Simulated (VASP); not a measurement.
# Ta (I4/mmm) in VASP: single point with r2SCAN

Aim: the single point of Ta with r2SCAN.

Everything below comes from runs of VASP 6.6.1. Logs are shortened: lines on timing, memory, paths and dates and some standing lists are left out, and cuts for length are marked.

**1. The cell of the first run**

Symmetry: I4/mmm, No. 139, tetragonal system. The conventional cell has a = 3.437 Å, b = 3.437 Å, c = 3.134 Å, α = 90.00°, β = 90.00°, γ = 90.00°. Ta (site symmetry 4/mmm) has 14 Ta at 2.89 to 3.44 Å within 3.8 Å.

**2. Single point, r2SCAN (biaxial strain in the a-b plane: +4.0 %, then relaxed in part)**

POSCAR reads:

```
Ta
1.0
    3.4368513154      0.0000000000      0.0000000000
    0.0000000000      3.4368513154      0.0000000000
    0.0000000000      0.0000000000      3.1341140370
Ta
2
Direct
    0.0000000000      0.0000000000      0.0000000000
    0.5000000000      0.5000000000      0.5000000000
```

INCAR.step1 reads:

```
ALGO = Normal
EDIFF = 1E-4
ENCUT = 520
GGA = PE
ISMEAR = 0
LASPH = True
LCHARG = False
LREAL = False
LWAVE = True
NBANDS = 18
NELM = 60
PREC = Accurate
SIGMA = 0.1
```

INCAR.step2 reads:

```
ALGO = Normal
EDIFF = 1E-6
ENCUT = 520
ISIF = 2
ISMEAR = 0
ISTART = 1
LASPH = True
LCHARG = True
LELF = True
LMIXTAU = True
LREAL = False
LVHAR = True
LWAVE = False
METAGGA = R2SCAN
NBANDS = 18
NELM = 60
PREC = Accurate
SIGMA = 0.1
```

KPOINTS reads:

```
k-points
0
Gamma
  16 16 16
```

Potentials or basis: VASP PAW PBE potentials, release 64 (Ta_pv).

On the command line:

```
$ cat potpaw_PBE.64/Ta_pv/POTCAR > POTCAR
$ cp INCAR.step1 INCAR
$ mpirun -np 1 vasp_std > vasp.out
$ cp INCAR.step2 INCAR
$ mpirun -np 1 vasp_std > vasp.out
```

OUTCAR:

```text
EDIFF = 1E-6
   ENCUT = 520
   ISIF = 2
   ISMEAR = 0
   ISTART = 1
   LASPH = True
   LREAL = False
   METAGGA = R2SCAN
   NELM = 60
   PREC = Accurate

 ion  position               nearest neighbor table
   1  0.000  0.000  0.000-   2 2.89   2 2.89   2 2.89   2 2.89   2 2.89   2 2.89   2 2.89   2 2.89

   2  0.500  0.500  0.500-   1 2.89   1 2.89   1 2.89   1 2.89   1 2.89   1 2.89   1 2.89   1 2.89

  LATTYP: Found a simple tetragonal cell.
 ALAT       =     3.4368513154
 C/A-ratio  =     0.9119143511

  Lattice vectors:

 A1 = (   3.4368513154,   0.0000000000,   0.0000000000)
 A2 = (   0.0000000000,   3.4368513154,   0.0000000000)
 A3 = (   0.0000000000,   0.0000000000,   3.1341140370)

Analysis of symmetry for initial positions (statically):
=====================================================================
 Subroutine PRICEL returns following result:

  LATTYP: Found a body centered tetragonal cell.
 ALAT       =     3.4368513154
 C/A-ratio  =     0.9119143511

  Lattice vectors:

 A1 = (  -1.7184256577,  -1.7184256577,  -1.5670570185)
 A2 = (   1.7184256577,   1.7184256577,  -1.5670570185)
 A3 = (   1.7184256577,  -1.7184256577,   1.5670570185)

   2 primitive cells build up your supercell.

 Routine SETGRP: Setting up the symmetry group for a
 simple tetragonal supercell.

 Subroutine GETGRP returns: Found 16 space group operations
 (whereof 16 operations were pure point group operations)
 out of a pool of 16 trial point group operations.

The static configuration has the point symmetry D_4h.

Analysis of symmetry for dynamics (positions and initial velocities):
=====================================================================
 Subroutine PRICEL returns following result:

  LATTYP: Found a body centered tetragonal cell.
 ALAT       =     3.4368513154
 C/A-ratio  =     0.9119143511

  Lattice vectors:

 A1 = (  -1.7184256577,  -1.7184256577,  -1.5670570185)
 A2 = (   1.7184256577,   1.7184256577,  -1.5670570185)
 A3 = (   1.7184256577,  -1.7184256577,   1.5670570185)

   2 primitive cells build up your supercell.

 Routine SETGRP: Setting up the symmetry group for a
 simple tetragonal supercell.

 Subroutine GETGRP returns: Found 16 space group operations
 (whereof 16 operations were pure point group operations)
 out of a pool of 16 trial point group operations.

The dynamic configuration has the point symmetry D_4h.

 Subroutine INISYM returns: Found 16 space group operations
 (whereof 16 operations are pure point group operations),
 and found     2 'primitive' translations

----------------------------------------------------------------------------------------

                                     Primitive cell

  volume of cell :      18.5100

  direct lattice vectors                    reciprocal lattice vectors
    -1.718425658 -1.718425658 -1.567057018     0.000000000 -0.290963998 -0.319069437
     1.718425658  1.718425658 -1.567057018     0.290963998  0.000000000 -0.319069437
     1.718425658 -1.718425658  1.567057018     0.290963998 -0.290963998  0.000000000

  length of vectors
     2.891650252  2.891650252  2.891650252     0.431816342  0.431816342  0.411485232

  position of ions in fractional coordinates (direct lattice)
     0.000000000  0.000000000  0.000000000

  ion indices of the primitive-cell ions
   primitive index   ion index
                 1           1

----------------------------------------------------------------------------------------

 KPOINTS: k-points

Automatic generation of k-mesh.
 Grid dimensions read from file:
 generate k-points for:   16   16   16

 Generating k-lattice:

  Cartesian coordinates                     Fractional coordinates (reciprocal lattice)
     0.018185250  0.000000000  0.000000000     0.062500000  0.000000000  0.000000000
     0.000000000  0.018185250  0.000000000     0.000000000  0.062500000  0.000000000
     0.000000000  0.000000000  0.019941840     0.000000000  0.000000000  0.062500000

  Length of vectors
     0.018185250  0.018185250  0.019941840

  Shift w.r.t. Gamma in fractional coordinates (k-lattice)
     0.000000000  0.000000000  0.000000000

 Subroutine IBZKPT returns following result:
 ===========================================

 Found    405 irreducible k-points:

 Following reciprocal coordinates:
            Coordinates               Weight
  0.000000  0.000000  0.000000      1.000000
  0.062500  0.000000  0.000000      4.000000
  0.125000  0.000000  0.000000      4.000000
  0.187500  0.000000  0.000000      4.000000
  0.250000  0.000000  0.000000      4.000000
  0.312500  0.000000  0.000000      4.000000
[... 16 lines left out ...]
  0.437500  0.125000  0.000000      8.000000
  0.500000  0.125000  0.000000      4.000000
 [... further k-points ...]
   k-points           NKPTS =    405   k-points in BZ     NKDIM =    405   number of bands    NBANDS=     18
   number of dos      NEDOS =    301   number of ions     NIONS =      2
   total plane-waves  NPLWV =  18816
   dimension x,y,z NGX =    28 NGY =   28 NGZ =   24
   dimension x,y,z NGXF=    56 NGYF=   56 NGZF=   48
   ions per type =               2
   NGX,Y,Z   is equivalent  to a cutoff of  13.54, 13.54, 12.73 a.u.
   NGXF,Y,Z  is equivalent  to a cutoff of  27.09, 27.09, 25.46 a.u.
 SYSTEM =  unknown system
   PREC   = accura    normal or accurate (medium, high low for compatibility)
   ISTART =      1    job   : 0-new  1-cont  2-samecut
   ICHARG =      0    charge: 1-file 2-atom 10-const
   ISPIN  =      1    spin polarized calculation?
   LNONCOLLINEAR =      F non collinear calculations
   LSORBIT =      F    spin-orbit coupling
   LASPH  =      T    aspherical Exc in radial PAW
   ENCUT  =  520.0 eV  38.22 Ry    6.18 a.u.   6.39  6.39  5.83*2*pi/ulx,y,z
   NELM   =     60;   NELMIN=  2; NELMDL=  0     # of ELM steps
   EDIFF  = 0.1E-05   stopping-criterion for ELM
   LREAL  =      F    real-space projection
   EDIFFG = 0.1E-04   stopping-criterion for IOM
   NSW    =      0    number of steps for IOM
   IBRION =     -1    ionic relax: 0-MD 1-quasi-New 2-CG
   NFREE  =      0    steps in history (QN), initial steepest desc. (CG)
   ISIF   =      2    stress and relaxation
   ISYM   =      2    0-nonsym 1-usesym 2-fastsym
   POTIM  = 0.5000    time-step for ionic-motion
   TEBEG  =    0.0;   TEEND  =   0.0 temperature during run
   PSTRESS=    0.0 pullay stress
   NELECT =      22.0000    total number of electrons
   NUPDOWN=      -1.0000    fix difference up-down
   EMIN   =  10.00;   EMAX   =-10.00  energy-range for DOS
   EFERMI =   0.00;   METHOD = LEGACY
   ISMEAR =     0;   SIGMA  =   0.10  broadening in eV -4-tet -1-fermi 0-gaus
   EFERMI_NEDOS =   21; number of points for ismear=-14 and -15
   IALGO  =     38    algorithm
   IMIX   =      4    mixing-type and parameters
     AMIX     =   0.40;   BMIX     =  1.00
     AMIX_MAG =   1.60;   BMIX_MAG =  1.00
  volume/ion in A,a.u.               =      18.51       124.91
  Fermi-wavevector in a.u.,A,eV,Ry     =   1.376376  2.600973 25.775010  1.894410
  Thomas-Fermi vector in A             =   2.501626
   LORBIT       =      0    0 simple, 1 ext, 2 COOP (PROOUT), +10 PAW based schemes
   METAGGA = R2SCAN    functional components
   LHFCALC =     F    Hartree Fock is set to
   AEXX    =    0.0000 exact exchange contribution
   IVDW    =     0    specifies the selected vdW correction
   LEPSILON=     F    determine dielectric tensor
   LRPA    =     F    only Hartree local field effects (RPA)
 non-spin polarized calculation
 Gauss-broadening in eV      SIGMA  =   0.10
  energy-cutoff  :      520.00
  volume of cell :       37.02
 maximum number of plane-waves:      1012
 NGX is ok and might be reduce to    28

 number of electron      22.0000006 magnetization

 Free energy of the ion-electron system (eV)
  ---------------------------------------------------
  ext. energy  EPLUGINS =         0.00000000
  ---------------------------------------------------
  free energy    TOTEN  =       -97.09845326 eV

  energy without entropy =      -97.08436816  energy(sigma->0) =      -97.09141071

 E-fermi :   5.1368     XC(G=0): -13.6102

 val. band max:        5.1368130578   @ k =   0.1250   0.0625   0.0625
 cond. band min:       5.1374699005   @ k =   0.1875   0.0000   0.0625
 fundamental gap:      0.0006568426
 Fermi energy:         5.1368365533

 k-point     1 :       0.0000    0.0000    0.0000
  band No.  band energies     occupation
      1     -30.0671      2.00000
      2     -30.0671      2.00000
      3     -29.8528      2.00000
      4     -29.2269      2.00000
      5     -29.2269      2.00000
      6     -29.2099      2.00000
[... 10 lines left out ...]
     17      12.2321      0.00000
     18      13.0373      0.00000

 k-point     2 :       0.0625    0.0000    0.0000
  band No.  band energies     occupation
      1     -30.0650      2.00000
      2     -30.0590      2.00000
      3     -29.8465      2.00000
      4     -29.2417      2.00000
      5     -29.2349      2.00000
      6     -29.2158      2.00000
[... 10 lines left out ...]
     17      11.8534      0.00000
     18      12.7717      0.00000

 k-point     3 :       0.1250    0.0000    0.0000
  band No.  band energies     occupation
      1     -30.0583      2.00000
      2     -30.0351      2.00000
      3     -29.8278      2.00000
      4     -29.2847      2.00000
      5     -29.2587      2.00000
      6     -29.2336      2.00000
[... 10 lines left out ...]
     17      11.6274      0.00000
     18      12.0995      0.00000

 k-point     4 :       0.1875    0.0000    0.0000
  band No.  band energies     occupation
      1     -30.0452      2.00000
      2     -29.9962      2.00000
      3     -29.7974      2.00000
      4     -29.3516      2.00000
      5     -29.2973      2.00000
      6     -29.2625      2.00000
[... 10 lines left out ...]
     17      11.2564      0.00000
     18      11.2765      0.00000

 k-point     5 :       0.2500    0.0000    0.0000
  band No.  band energies     occupation
      1     -30.0237      2.00000
      2     -29.9438      2.00000
      3     -29.7566      2.00000
      4     -29.4363      2.00000
      5     -29.3494      2.00000
      6     -29.3016      2.00000
[... 10 lines left out ...]
     17      10.4435      0.00000
     18      10.8321      0.00000

 k-point     6 :       0.3125    0.0000    0.0000
  band No.  band energies     occupation
      1     -29.9911      2.00000
      2     -29.8800      2.00000
      3     -29.7070      2.00000
      4     -29.5316      2.00000
      5     -29.4129      2.00000
      6     -29.3494      2.00000
[... 10 lines left out ...]
     17      10.1989      0.00000
     18      10.3271      0.00000

 k-point     7 :       0.3750    0.0000    0.0000
  band No.  band energies     occupation
      1     -29.9455      2.00000
      2     -29.8073      2.00000
      3     -29.6507      2.00000
      4     -29.6301      2.00000
      5     -29.4854      2.00000
      6     -29.4043      2.00000
[... 10 lines left out ...]
     17       9.7917      0.00000
     18      10.1396      0.00000

 k-point     8 :       0.4375    0.0000    0.0000
  band No.  band energies     occupation
      1     -29.8856      2.00000
      2     -29.7283      2.00000
      3     -29.7252      2.00000
      4     -29.5898      2.00000
      5     -29.5642      2.00000
      6     -29.4642      2.00000
[... 10 lines left out ...]
     17       9.4868      0.00000
     18       9.9572      0.00000
[... 229 lines left out ...]
     17      11.9757      0.00000
     18      12.4255      0.00000

 k-point    20 :       0.2500    0.1250    0.0000
  band No.  band energies     occupation
      1     -30.1275      2.00000
      2     -29.8135      2.00000
      3     -29.7380      2.00000
      4     -29.5944      2.00000
      5     -29.3175      2.00000
      6     -29.2557      2.00000
[... 10 lines left out ...]
     17      11.5809      0.00000
     18      11.6933      0.00000

 k-point    21 :       0.3125    0.1250    0.0000
  band No.  band energies     occupation
      1     -30.1141      2.00000
      2     -29.7384      2.00000
      3     -29.6978      2.00000
      4     -29.6918      2.00000
      5     -29.3613      2.00000
      6     -29.2991      2.00000
[... 10 lines left out ...]
     17      10.7676      0.00000
     18      11.2728      0.00000

 k-point    22 :       0.3750    0.1250    0.0000
  band No.  band energies     occupation
      1     -30.0841      2.00000
      2     -29.7987      2.00000
      3     -29.6594      2.00000
      4     -29.6395      2.00000
      5     -29.4117      2.00000
      6     -29.3563      2.00000
[... 10 lines left out ...]
     17      10.1521      0.00000
     18      10.7745      0.00000

 k-point    23 :       0.4375    0.1250    0.0000
  band No.  band energies     occupation
      1     -30.0367      2.00000
      2     -29.8916      2.00000
      3     -29.5830      2.00000
      4     -29.5789      2.00000
      5     -29.4669      2.00000
      6     -29.4242      2.00000
[... 10 lines left out ...]
     17       9.9543      0.00000
     18      10.2415      0.00000

 k-point    24 :       0.5000    0.1250    0.0000
  band No.  band energies     occupation
      1     -29.9719      2.00000
      2     -29.9719      2.00000
      3     -29.5248      2.00000
      4     -29.5248      2.00000
      5     -29.4995      2.00000
      6     -29.4995      2.00000
[... 10 lines left out ...]
     17       9.8271      0.00000
     18       9.8271      0.00000

 [... further k-points ...]

------------------------ aborting loop because EDIFF is reached ----------------------------------------

  FORCE on cell =-STRESS in cart. coord.  units (eV):
  Direction    XX          YY          ZZ          XY          YZ          ZX
  --------------------------------------------------------------------------------------
  -------------------------------------------------------------------------------------
  Total       -1.2794176     -1.2794176      0.1120919      0.0000000      0.0000000     -0.0000000
  in kB      -55.3715442    -55.3715442      4.8511913      0.0000000      0.0000000     -0.0000000
  external PRESSURE =     -35.2972990 kB  Pullay stress =       0.0000000 kB

 VOLUME and BASIS-vectors are now :
 -----------------------------------------------------------------------------
  energy-cutoff  :      520.00
  volume of cell :       37.02
      direct lattice vectors                 reciprocal lattice vectors
     3.436851315  0.000000000  0.000000000     0.290963998  0.000000000  0.000000000
     0.000000000  3.436851315  0.000000000     0.000000000  0.290963998  0.000000000
     0.000000000  0.000000000  3.134114037     0.000000000  0.000000000  0.319069437

 POSITION                                       TOTAL-FORCE (eV/Angst)
 -----------------------------------------------------------------------------------
      0.00000      0.00000      0.00000        -0.000000     -0.000000     -0.000000
      1.71843      1.71843      1.56706         0.000000      0.000000      0.000000
 -----------------------------------------------------------------------------------
    total drift:                                0.000000      0.000000      0.000000

  FREE ENERGIE OF THE ION-ELECTRON SYSTEM (eV)
  ---------------------------------------------------
  free  energy   TOTEN  =       -97.0984532553 eV

  energy  without entropy=      -97.0843681557  energy(sigma->0) =      -97.09141071
```

Run time: 20 min. Hardware: 1 thread of Intel Xeon 8259CL, shared host; peak memory 0.33 GiB.

Results:

| Quantity | Value |
| --- | --- |
| Free energy | -97.0985 eV |
| Pressure | -3.5 GPa |
| Band gap on the k mesh | zero (bands 11 and 12 overlap by 2.77 eV) |

Stress tensor (GPa, compression positive):
```
-5.54  0.00  0.00
 0.00 -5.54  0.00
 0.00  0.00  0.49
```

Caveat: the cell differs from its parent crystal (biaxial strain in the a-b plane: +4.0 %, then relaxed in part); the stress differs along the axes, from -6 to 0 GPa; the PAW data sets were made with another functional, which shifts forces and pressure a little; spin-orbit coupling is left out, which moves the levels of the heavy elements.
